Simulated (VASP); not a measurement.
Runs of VASP 6.6.1 on InP. The structure is that of space group F-43m (No. 216), or close to it. The cells are those of the table. 

```csv
cell,gap on the mesh (eV),pressure (GPa),largest force (eV/Å)
"a = 4.144, b = 4.144, c = 4.181 Å, angles 59.7, 59.7, 59.4°, 2 atoms",0.68,3.3,(b)
"a = 4.144, b = 4.144, c = 4.124 Å, angles 60.2, 60.2, 60.3°, 2 atoms",0.70,3.3,0.09
"a = 4.144, b = 4.144, c = 4.175 Å, angles 59.8, 59.8, 59.5°, 2 atoms",0.69,3.3,0.13
"a = 4.144, b = 4.144, c = 4.160 Å, angles 59.9, 59.9, 59.8°, 2 atoms",0.70,3.3,0.07
"a = 4.144, b = 4.144, c = 4.103 Å, angles 60.3, 60.3, 60.7°, 2 atoms",0.68,3.3,0.17
"a = 4.144, b = 4.144, c = 4.155 Å, angles 59.9, 59.9, 59.8°, 2 atoms",0.70,3.3,(a)
"a = 4.144, b = 4.144, c = 4.150 Å, angles 60.0°, 2 atoms",0.71,3.3,0.02
"a = 4.144, b = 4.144, c = 4.170 Å, angles 59.8, 59.8, 59.6°, 2 atoms",0.69,3.3,0.11
```

Alike in all rows: task single point; level PBE; potentials or basis VASP PAW PBE potentials, release 64 (In_d, P); no spin polarisation; k mesh 8 × 8 × 8; cutoff (eV) 520; smearing gaussian 0.05 eV.

Problem. Fill in the values left out.

Solution. (a) 0.04; (b) 0.15.

Caveats: spin-orbit coupling is left out, which moves the levels of the heavy elements.

A k mesh can miss the band edges, and the runs leave out spin-orbit coupling on In.

Timing: 8 timed runs behind this (PBE single point; inputs of 2 atoms) needed 50 to 69 s of wall time each (median 60 s), on one MPI rank of Intel Xeon Platinum 8259CL (Skylake/Cascade Lake). Launch command: `mpirun -np 1 vasp_std > vasp.out`. The hosts were shared with other jobs, which can slow a run.
